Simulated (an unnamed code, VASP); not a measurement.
Two plane-wave programs on GaN

```xyz
4
Lattice="3.2184 0.0000 0.0000 -1.6092 2.7872 0.0000 0.0000 0.0000 5.2430" Properties=species:S:1:pos:R:3 pbc="T T T"
Ga   -0.3000    1.8582    5.2385
Ga    1.3092    0.9291    2.6170
N     0.0000    1.8582    1.9707
N     1.6092    0.9291    4.5922
```

Change from the starting cell: all Ga atoms moved -0.300 Å, as atom 1 along Cartesian [1 0 0].

Alike in both runs: task single point; functional PBE; k mesh 12 × 12 × 6; occupations gaussian, width 0.05 eV; no spin polarisation.

|  | VASP | unnamed code |
| --- | --- | --- |
| version | VASP 6.6.1 | unnamed code |
| potentials or method | VASP PAW PBE potentials, release 64 (Ga_d, N), cutoff 520 eV | scalar-relativistic, plane waves, PAW |
| valence electrons in the cell | 36 | 36 |

|  | VASP | unnamed code | unnamed code less VASP |
| --- | --- | --- | --- |
| gap on the k mesh at the Fermi level (eV) | 1.42 | 1.41 | -0.003 |
| least direct gap on the mesh (eV) | 1.42 | 1.41 | -0.003 |
| pressure (GPa) | 8.7 | 9.0 | +0.22 |
| traceless stress, the component that is largest in VASP (GPa) | 11.59 | 11.93 | +0.338 |
| rms of the force components (eV/Å) | 2.657 | 2.715 | +0.0584 |

Atom by atom the forces differ by 0.059 eV/Å (rms over components).

Cost of the runs:

|  | VASP | unnamed code |
| --- | --- | --- |
| wall time | not given | 10 s |
| run on | 1 core | 1 thread |
| processor | AMD EPYC 9R45 (Zen 5) | Intel Xeon 6975P-C (Granite Rapids) |
| launch command | `mpirun -np 1 vasp_std > vasp.out` | `dft run input.yaml --threads 1 --pin off --max-ram 2560MiB --backend cpu --events-out ev --progress --plain --runs-dir out` |

Each time is that of a single run on a shared host, so it is rough. A time includes anything else that the run computed. The unnamed code was a development build.
